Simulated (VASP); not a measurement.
# NiO2 (P6_3/mmc) in VASP: notebook, part 2 of 2

VASP 6.6.1.

## 3. Single point, PBEsol

This run uses another cell than the first one, of the same volume but with other edges.

INCAR reads:

```
SYSTEM = NiO2
PREC = Accurate
ENCUT = 520
EDIFF = 1E-7
ISMEAR = 0
SIGMA = 0.05
LREAL = .FALSE.
LASPH = .TRUE.
NELM = 80
ALGO = Normal
ISIF = 2
LWAVE = .FALSE.
LCHARG = .TRUE.
GGA = PS
LELF = .TRUE.
LVHAR = .TRUE.
NBANDS = 31
```

KPOINTS reads:

```
Automatic mesh
0
G
  12 12 4
  0 0 0
```

POSCAR reads:

```
NiO2
1.0
    2.6192227735      0.0000000000      0.0000000000
   -1.3096113867      2.2683134600      0.0000000000
    0.0000000000      0.0000000000     12.2444397333
Ni O
2 4
Direct
    0.0000000000      0.0000000000      0.0000000000
    0.0000000000      0.0000000000      0.5000000000
    0.6666666667      0.3333333333      0.0860929541
    0.6666666667      0.3333333333      0.4139070459
    0.3333333333      0.6666666667      0.9139070459
    0.3333333333      0.6666666667      0.5860929541
```

Potentials or basis: VASP PAW PBE potentials, release 64 (Ni, O).

Command:

```
$ cat potpaw_PBE.64/Ni/POTCAR potpaw_PBE.64/O/POTCAR > POTCAR
$ mpirun -np 1 vasp_std > vasp.out
```

OUTCAR:

```text
SYSTEM = NiO2
   PREC = Accurate
   ENCUT = 520
   EDIFF = 1E-7
   ISMEAR = 0
   LREAL = .FALSE.
   LASPH = .TRUE.
   NELM = 80
   ISIF = 2
   GGA = PS

 ion  position               nearest neighbor table
   1  0.000  0.000  0.000-   3 1.84   5 1.84   5 1.84   3 1.84   3 1.84   5 1.84
   2  0.000  0.000  0.500-   4 1.84   6 1.84   6 1.84   4 1.84   4 1.84   6 1.84
   3  0.667  0.333  0.086-   1 1.84   1 1.84   1 1.84
   4  0.667  0.333  0.414-   2 1.84   2 1.84   2 1.84
   5  0.333  0.667  0.914-   1 1.84   1 1.84   1 1.84
   6  0.333  0.667  0.586-   2 1.84   2 1.84   2 1.84

  LATTYP: Found a hexagonal cell.
 ALAT       =     2.6192227735
 C/A-ratio  =     4.6748370765

  Lattice vectors:

 A1 = (   2.6192227735,   0.0000000000,   0.0000000000)
 A2 = (  -1.3096113867,   2.2683134600,   0.0000000000)
 A3 = (   0.0000000000,   0.0000000000,  12.2444397333)

Analysis of symmetry for initial positions (statically):
=====================================================================
 Subroutine PRICEL returns:
 Original cell was already a primitive cell.

 Routine SETGRP: Setting up the symmetry group for a
 hexagonal supercell.

 Subroutine GETGRP returns: Found 24 space group operations
 (whereof 12 operations were pure point group operations)
 out of a pool of 24 trial point group operations.

The static configuration has the point symmetry D_3d.
 The point group associated with its full space group is D_6h.

Analysis of symmetry for dynamics (positions and initial velocities):
=====================================================================
 Subroutine PRICEL returns:
 Original cell was already a primitive cell.

 Routine SETGRP: Setting up the symmetry group for a
 hexagonal supercell.

 Subroutine GETGRP returns: Found 24 space group operations
 (whereof 12 operations were pure point group operations)
 out of a pool of 24 trial point group operations.

The dynamic configuration has the point symmetry D_3d.
 The point group associated with its full space group is D_6h.

 Subroutine INISYM returns: Found 24 space group operations
 (whereof 12 operations are pure point group operations),
 and found     1 'primitive' translations

----------------------------------------------------------------------------------------

                                     Primitive cell

  volume of cell :      72.7469

  direct lattice vectors                    reciprocal lattice vectors
     2.619222774  0.000000000  0.000000000     0.381792649  0.220428088  0.000000000
    -1.309611387  2.268313460  0.000000000     0.000000000  0.440856177  0.000000000
     0.000000000  0.000000000 12.244439733     0.000000000  0.000000000  0.081669723

  length of vectors
     2.619222774  2.619222773 12.244439733     0.440856177  0.440856177  0.081669723

  position of ions in fractional coordinates (direct lattice)
     0.000000000  0.000000000  0.000000000
     0.000000000  0.000000000  0.500000000
     0.666666667  0.333333333  0.086092954
     0.666666667  0.333333333  0.413907046
     0.333333333  0.666666667  0.913907046
     0.333333333  0.666666667  0.586092954

  ion indices of the primitive-cell ions
   primitive index   ion index
                 1           1
                 2           2
                 3           3
[... 34 lines left out ...]
  0.166667 -0.000000  0.000000      6.000000
  0.250000  0.000000  0.000000      6.000000
  0.333333 -0.000000  0.000000      6.000000
  0.416667  0.000000  0.000000      6.000000
[... 16 lines left out ...]
  0.250000  0.000000  0.250000     12.000000
  0.333333 -0.000000  0.250000     12.000000
 [... further k-points ...]
   k-points           NKPTS =     57   k-points in BZ     NKDIM =     57   number of bands    NBANDS=     31
   number of dos      NEDOS =    301   number of ions     NIONS =      6
   total plane-waves  NPLWV =  38400
   dimension x,y,z NGX =    20 NGY =   20 NGZ =   96
   dimension x,y,z NGXF=    40 NGYF=   40 NGZF=  192
   ions per type =               2   4
   NGX,Y,Z   is equivalent  to a cutoff of  12.69, 12.69, 13.03 a.u.
   NGXF,Y,Z  is equivalent  to a cutoff of  25.39, 25.39, 26.07 a.u.
 SYSTEM =  NiO2
   PREC   = accura    normal or accurate (medium, high low for compatibility)
   ISTART =      0    job   : 0-new  1-cont  2-samecut
   ICHARG =      2    charge: 1-file 2-atom 10-const
   ISPIN  =      1    spin polarized calculation?
   LNONCOLLINEAR =      F non collinear calculations
   LSORBIT =      F    spin-orbit coupling
   LASPH  =      T    aspherical Exc in radial PAW
   ENCUT  =  520.0 eV  38.22 Ry    6.18 a.u.   4.87  4.87 22.77*2*pi/ulx,y,z
   NELM   =     80;   NELMIN=  2; NELMDL= -5     # of ELM steps
   EDIFF  = 0.1E-06   stopping-criterion for ELM
   LREAL  =      F    real-space projection
   EDIFFG = 0.1E-05   stopping-criterion for IOM
   NSW    =      0    number of steps for IOM
   IBRION =     -1    ionic relax: 0-MD 1-quasi-New 2-CG
   NFREE  =      0    steps in history (QN), initial steepest desc. (CG)
   ISIF   =      2    stress and relaxation
   ISYM   =      2    0-nonsym 1-usesym 2-fastsym
   POTIM  = 0.5000    time-step for ionic-motion
   TEBEG  =    0.0;   TEEND  =   0.0 temperature during run
   PSTRESS=    0.0 pullay stress
   NELECT =      44.0000    total number of electrons
   NUPDOWN=      -1.0000    fix difference up-down
   EMIN   =  10.00;   EMAX   =-10.00  energy-range for DOS
   EFERMI =   0.00;   METHOD = LEGACY
   ISMEAR =     0;   SIGMA  =   0.05  broadening in eV -4-tet -1-fermi 0-gaus
   EFERMI_NEDOS =   21; number of points for ismear=-14 and -15
   IALGO  =     38    algorithm
   IMIX   =      4    mixing-type and parameters
     AMIX     =   0.40;   BMIX     =  1.00
     AMIX_MAG =   1.60;   BMIX_MAG =  1.00
  volume/ion in A,a.u.               =      12.12        81.82
  Fermi-wavevector in a.u.,A,eV,Ry     =   1.384483  2.616293 26.079549  1.916793
  Thomas-Fermi vector in A             =   2.508983
   LORBIT       =      0    0 simple, 1 ext, 2 COOP (PROOUT), +10 PAW based schemes
   GGA     = PS    functional components
   LHFCALC =     F    Hartree Fock is set to
   AEXX    =    0.0000 exact exchange contribution
   IVDW    =     0    specifies the selected vdW correction
   LEPSILON=     F    determine dielectric tensor
   LRPA    =     F    only Hartree local field effects (RPA)
 non-spin polarized calculation
 Gauss-broadening in eV      SIGMA  =   0.05
  energy-cutoff  :      520.00
  volume of cell :       72.75
 maximum number of plane-waves:      2016
 NGX is ok and might be reduce to    20

 number of electron      44.0000038 magnetization

 Free energy of the ion-electron system (eV)
  ---------------------------------------------------
  ext. energy  EPLUGINS =         0.00000000
  ---------------------------------------------------
  free energy    TOTEN  =       -36.83533530 eV

  energy without entropy =      -36.83533530  energy(sigma->0) =      -36.83533530

 E-fermi :   1.0231     XC(G=0):  -9.5798

 val. band max:        0.7233714513   @ k =   0.1667  -0.0000   0.0000
 cond. band min:       2.1954422895   @ k =   0.2500   0.0000   0.0000
 fundamental gap:      1.4720708382
 Fermi energy:         1.0230905949

 k-point     1 :       0.0000    0.0000    0.0000
  band No.  band energies     occupation
      1     -18.9461      2.00000
      2     -18.9419      2.00000
      3     -16.9155      2.00000
      4     -16.9080      2.00000
      5      -5.3013      2.00000
      6      -5.2298      2.00000
[... 805 lines left out ...]
     30      13.8258      0.00000
     31      15.7954      0.00000

 [... further k-points ...]

------------------------ aborting loop because EDIFF is reached ----------------------------------------

  FORCE on cell =-STRESS in cart. coord.  units (eV):
  Direction    XX          YY          ZZ          XY          YZ          ZX
  --------------------------------------------------------------------------------------
  -------------------------------------------------------------------------------------
  Total        8.2085657      8.2085657     -3.0899743      0.0000000      0.0000000      0.0000000
  in kB      180.7854331    180.7854331    -68.0535874      0.0000000      0.0000000      0.0000000
  external PRESSURE =      97.8390929 kB  Pullay stress =       0.0000000 kB

 VOLUME and BASIS-vectors are now :
 -----------------------------------------------------------------------------
  energy-cutoff  :      520.00
  volume of cell :       72.75
      direct lattice vectors                 reciprocal lattice vectors
     2.619222774  0.000000000  0.000000000     0.381792649  0.220428088  0.000000000
    -1.309611387  2.268313460  0.000000000     0.000000000  0.440856177  0.000000000
     0.000000000  0.000000000 12.244439733     0.000000000  0.000000000  0.081669723

 POSITION                                       TOTAL-FORCE (eV/Angst)
 -----------------------------------------------------------------------------------
      0.00000      0.00000      0.00000        -0.000000     -0.000000      0.000000
      0.00000      0.00000      6.12222        -0.000000     -0.000000      0.000000
      1.30961      0.75610      1.05416        -0.000000      0.000000     -0.704334
      1.30961      0.75610      5.06806        -0.000000      0.000000      0.704334
     -0.00000      1.51221     11.19028         0.000000     -0.000000      0.704334
     -0.00000      1.51221      7.17638         0.000000     -0.000000     -0.704334
 -----------------------------------------------------------------------------------
    total drift:                               -0.000000     -0.000000      0.000000

  FREE ENERGIE OF THE ION-ELECTRON SYSTEM (eV)
  ---------------------------------------------------
  free  energy   TOTEN  =       -36.8353353028 eV

  energy  without entropy=      -36.8353353028  energy(sigma->0) =      -36.83533530
```

Wall time 5.3 min (1 thread of Intel Xeon 8259CL, shared host); peak memory 0.25 GiB.

What came out:

```
Free energy            : -36.8353 eV
Pressure               : 9.8 GPa
Largest force          : 0.704 eV/Å
Band gap on the k mesh : 1.47 eV (least direct gap 1.55 eV)
```

Forces on the atoms (eV/Å):
```
Ni   0.000  0.000  0.000
Ni   0.000  0.000  0.000
O    0.000  0.000 -0.704
O    0.000  0.000  0.704
O    0.000  0.000  0.704
O    0.000  0.000 -0.704
```

Caveat: the stress differs along the axes, from -7 to 18 GPa; the PAW data sets were made with another functional, which shifts forces and pressure a little; the run has no spin polarisation.

## 4. Single point, PBEsol

This run uses another cell than the first one, of the same volume but with other edges.

INCAR reads:

```
SYSTEM = NiO2
  PREC = Accurate
  ENCUT = 520
  EDIFF = 1E-6
  ISMEAR = 0
  SIGMA = 0.05
  LREAL = .False.
  LASPH = .True.
  NELM = 60
  ALGO = Normal
  ISIF = 2
  LWAVE = .False.
  LCHARG = .False.
  GGA = PS
  NBANDS = 31
```

KPOINTS reads:

```
regular mesh
0
Gamma
  12 12 4
  0 0 0
```

POSCAR: that of step 3 with these lines changed.

```diff
@@ -2,5 +2,5 @@
 1.0
-    2.6192227735      0.0000000000      0.0000000000
-   -1.3096113867      2.2683134600      0.0000000000
-    0.0000000000      0.0000000000     12.2444397333
+    2.8617843942      0.0000000000      0.0000000000
+   -1.4308921971      2.4783779855      0.0000000000
+    0.0000000000      0.0000000000     10.2567547732
 Ni O
```

Command:

```
$ cat potpaw_PBE.64/Ni/POTCAR potpaw_PBE.64/O/POTCAR > POTCAR
$ mpirun -np 1 vasp_std > vasp.out
```

Wall time 4 min (1 thread of Intel Xeon 8259CL, shared host); peak memory 0.26 GiB.

Results (log left out):

| Item | Value |
| --- | --- |
| Free energy | -37.4005 eV |
| Pressure | -3.8 GPa |
| Largest force | 0.307 eV/Å |
| Band gap on the k mesh | 0.95 eV (least direct gap 1.24 eV) |

Forces in eV/Å, atoms in the order of the input:
```
Ni   0.000  0.000  0.000
Ni   0.000  0.000  0.000
O    0.000  0.000  0.307
O    0.000  0.000 -0.307
O    0.000  0.000 -0.307
O    0.000  0.000  0.307
```

Stress tensor (GPa, compression positive):
```
-6.94  0.00  0.00
 0.00 -6.94  0.00
 0.00  0.00  2.38
```

Levels at points of the mesh, in eV from the valence-band top:
```tsv
k point	band 18	band 19	band 20	band 21	band 22	band 23	band 24	band 25	band 26	band 27
(0.00, 0.00, 0.00)	-1.20	-1.20	-1.04	-0.19	-0.04	2.19	2.19	2.20	2.20	7.08
(0.50, 0.00, 0.00)	-1.68	-1.67	-1.49	-1.08	-1.03	1.31	1.48	2.11	2.13	11.48
(0.00, 0.00, 0.50)	-1.20	-1.20	-1.20	-0.10	-0.10	2.20	2.20	2.20	2.20	7.64
(0.50, 0.00, 0.50)	-1.68	-1.62	-1.62	-1.05	-1.05	1.40	1.40	2.12	2.12	11.92
```

Caveat: the stress differs along the axes, from -7 to 2 GPa; the PAW data sets were made with another functional, which shifts forces and pressure a little; the run has no spin polarisation. A k mesh can miss the band edges.

## 5. Single point, PBEsol

This run uses another cell than the first one, of the same volume but with other edges.

INCAR reads:

```
SYSTEM = NiO2
PREC = Accurate
ENCUT = 520
EDIFF = 1E-6
ISMEAR = 0
SIGMA = 0.05
LREAL = .False.
LASPH = .True.
NELM = 80
ALGO = Normal
ISIF = 2
LWAVE = .False.
LCHARG = .False.
GGA = PS
NBANDS = 31
```

KPOINTS is that of step 4.

POSCAR: that of step 4 with these lines changed.

```diff
@@ -2,5 +2,5 @@
 1.0
-    2.8617843942      0.0000000000      0.0000000000
-   -1.4308921971      2.4783779855      0.0000000000
-    0.0000000000      0.0000000000     10.2567547732
+    2.6963025667      0.0000000000      0.0000000000
+   -1.3481512833      2.3350665190      0.0000000000
+    0.0000000000      0.0000000000     11.5543772744
 Ni O
```

Command:

```
$ cat potpaw_PBE.64/Ni/POTCAR potpaw_PBE.64/O/POTCAR > POTCAR
$ mpirun -np 1 vasp_std > vasp.out
```

It took 3.4 min on 1 thread of Intel Xeon 8259CL, shared host; peak memory 0.25 GiB.

It converged, with:

```yaml
Free_energy: -37.3294 eV
Pressure: 5.5 GPa
Largest_force: 0.309 eV/Å
Band_gap_on_the_k_mesh: 1.33 eV (least direct gap 1.48 eV)
```

Forces on the atoms (eV/Å):
```
Ni   0.000  0.000  0.000
Ni   0.000  0.000  0.000
O    0.000  0.000 -0.309
O    0.000  0.000  0.309
O    0.000  0.000  0.309
O    0.000  0.000 -0.309
```

Stress tensor (GPa, compression positive):
```
 9.78  0.00  0.00
 0.00  9.78  0.00
 0.00  0.00 -3.00
```

Levels at points of the mesh, in eV from the valence-band top:
```tsv
k point	band 20	band 21	band 22	band 23	band 24	band 25
(0.00, 0.00, 0.00)	-0.72	-0.30	-0.19	2.52	2.52	2.52
(0.50, 0.00, 0.00)	-1.51	-0.80	-0.79	1.99	2.06	2.38
(0.00, 0.00, 0.50)	-0.73	-0.24	-0.24	2.52	2.52	2.52
(0.50, 0.00, 0.50)	-1.51	-0.79	-0.79	2.02	2.02	2.39
```

Caveat: the stress differs along the axes, from -3 to 10 GPa; the PAW data sets were made with another functional, which shifts forces and pressure a little; the run has no spin polarisation.

## 6. Overview

| cell | gap on the mesh (eV) | pressure (GPa) | largest force (eV/Å) |
| --- | --- | --- | --- |
| a = 2.938, b = 2.938, c = 9.730 Å, angles 90.0, 90.0, 120.0°, 6 atoms | 0.72 | -8.1 | 0.45 |
| a = 2.619, b = 2.619, c = 12.244 Å, angles 90.0, 90.0, 120.0°, 6 atoms | 1.47 | 9.8 | 0.70 |
| a = 2.862, b = 2.862, c = 10.257 Å, angles 90.0, 90.0, 120.0°, 6 atoms | 0.95 | -3.8 | 0.31 |
| a = 2.696, b = 2.696, c = 11.554 Å, angles 90.0, 90.0, 120.0°, 6 atoms | 1.33 | 5.5 | 0.31 |

Alike in all rows: task single point; level PBEsol; potentials or basis VASP PAW PBE potentials, release 64 (Ni, O); no spin polarisation; k mesh 12 × 12 × 4; cutoff (eV) 520; smearing gaussian 0.05 eV.

Caveats: the PAW data sets were made with another functional, which shifts forces and pressure a little; the run has no spin polarisation; the stress differs along the axes, from -14 to 3 GPa (at least some runs); semilocal functionals underestimate gaps, and a narrow one can read as zero (at least some runs); the stress differs along the axes, from -7 to 18 GPa (at least some runs); the stress differs along the axes, from -7 to 2 GPa (at least some runs); the stress differs along the axes, from -3 to 10 GPa (at least some runs).

Total energies depend on the potentials used, so only differences within one code and one set of settings carry meaning.
